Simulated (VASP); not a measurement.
Input of a VASP 6.6.1 run:

Contents of INCAR:

```
SYSTEM = GaP
PREC     = Accurate       ! precision mode
ENCUT    = 520            ! plane-wave cutoff, eV
EDIFF    = 1E-6           ! SCF threshold, eV
ISMEAR   = 0              ! smearing method
SIGMA    = 0.02           ! smearing width, eV
LREAL    = .FALSE.        ! projectors in reciprocal space
LASPH    = .TRUE.         ! aspherical terms in the spheres
NELM     = 100            ! most SCF steps
ALGO     = Normal         ! electronic algorithm
ISIF     = 2              ! what is computed and relaxed
LWAVE    = .FALSE.        ! write WAVECAR
LCHARG   = .TRUE.         ! write CHGCAR
GGA      = PE             ! functional
LELF     = .TRUE.         ! ELF
LVHAR    = .TRUE.       
ISYM     = 0            
NBANDS   = 16             ! bands
```

KPOINTS

```
Automatic mesh
0
G
  9 9 8
  0 0 0
```

POSCAR

```
GaP
1.0
    3.8677060598     -0.0000000087      0.0003413696
   -1.9338530374      3.3495317152      0.0000000000
    1.9341357284      1.1166737834      3.1880595292
P Ga
1 1
Direct
   -0.0008249050      0.4995875475      0.5012344987
    0.5008249050      0.2504124525      0.2487655013
```

Potentials or basis: VASP PAW PBE potentials, release 64 (P, Ga_d).

Launch:

```bash
$ cat potpaw_PBE.64/P/POTCAR potpaw_PBE.64/Ga_d/POTCAR > POTCAR
$ mpirun -np 1 vasp_std > vasp.out
```

Task: Predict the pressure.

Result: 0.8 GPa.

Task: What does it give for the band gap on the k mesh?

Result: 1.58 eV (least direct gap 1.63 eV).

Stress tensor (GPa, compression positive):
```
 1.16  0.00  0.00
 0.00  1.17  0.00
 0.00  0.00 -0.06
```

Caveat: an odd mesh through Γ misses points on the zone boundary, where band edges can lie.

Run time: the PBE single point behind this (2 atoms in its input) needed 2.1 min of wall time on one MPI rank of AMD EPYC 7R13 (Zen 3). The host was shared with other jobs, which can slow a run.
